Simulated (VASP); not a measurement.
LaAs, 2 atoms in the cell. It takes space group Fm-3m (No. 225, cubic). Conventional cell: a = 6.151 Å, b = 6.151 Å, c = 6.151 Å, α = 90.00°, β = 90.00°, γ = 90.00°. Within 4.0 Å of La (site symmetry m-3m) lie 6 As at 3.08 Å. As (site symmetry m-3m) has 6 La at 3.08 Å within 4.0 Å. 

```yaml
Program: VASP 6.6.1
Task: relaxation of cell and atoms
Functional: PBEsol
Potentials_or_basis: VASP PAW PBE potentials, release 64 (La, As)
Cutoff: 500 eV
k_mesh: 10 × 10 × 10
Occupations: fermi-dirac, width 0.05 eV
Spin: no spin polarisation
Dipole_correction: no
Further_INCAR_settings: ALGO = Normal; EDIFF = 1e-07; IBRION = 2; EDIFFG = -0.002; NSW = 100; ISIF = 3
```

Potentials or basis: VASP PAW PBE potentials, release 64 (La, As).

The run is started by

```sh
$ cat potpaw_PBE.64/La/POTCAR potpaw_PBE.64/As/POTCAR > POTCAR
$ mpirun -np 1 vasp_std > vasp.out
```

Hardware: 1 thread of Intel Xeon 8481C, with other jobs on the host.

Question: Estimate the wall time of this run.

Answer: It took 55 s on 1 thread of Intel Xeon 8481C, with other jobs on the host, peak memory 0.22 GiB. Counts: scf iterations 37, k points 47, ion steps 3.
